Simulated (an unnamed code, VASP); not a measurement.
**One calculation of Ti3H, two programs**

```xyz
4
Lattice="2.8194 0.0000 0.0000 -0.9398 2.6581 0.0000 0.0000 0.0000 21.3260" Properties=species:S:1:pos:R:3 pbc="T T T"
Ti    0.9398    1.3291    4.0000
Ti    0.0000    0.0000    6.1690
Ti    0.9398    1.3291    8.3260
H     0.9398    1.3291   11.2960
```

Alike in both runs: task single point; functional PBE; k mesh 10 × 10 × 1; occupations gaussian, width 0.1 eV; no spin polarisation.

|  | VASP | unnamed code |
| --- | --- | --- |
| version | VASP 6.6.1 | unnamed code |
| potentials or method | VASP PAW PBE potentials, release 64 (Ti_sv, H) | scalar-relativistic, plane waves, PAW |
| plane-wave cutoff (eV) | 520 | 420 |
| valence electrons in the cell | 37 | 37 |

The unnamed code gave:

- gap on the k mesh at the Fermi level (eV): none
- rms of the force components (eV/Å): 0.423

**Question.** Which values does VASP return?

**Answer.** gap on the k mesh at the Fermi level (eV): none; rms of the force components (eV/Å): 0.420.

Atom by atom the forces differ by 0.005 eV/Å (rms over components). A gap of «none» marks a metal or a gap that the smearing closes. The functional is the same, so the differences come from potentials, cutoffs and numerics.

Run times:

- unnamed code: 6.7 s of wall time on 1 thread of an Intel Xeon Platinum 8488C (Sapphire Rapids), started by `dft run input.yaml --threads 1 --pin off --max-ram 3072MiB --backend cpu --events-out ev --progress --plain --runs-dir out`.

Each time is that of a single run on a shared host, so it is rough. A run may also have computed things that aren't shown. The unnamed code was a development build. These times show the scale of the cost.
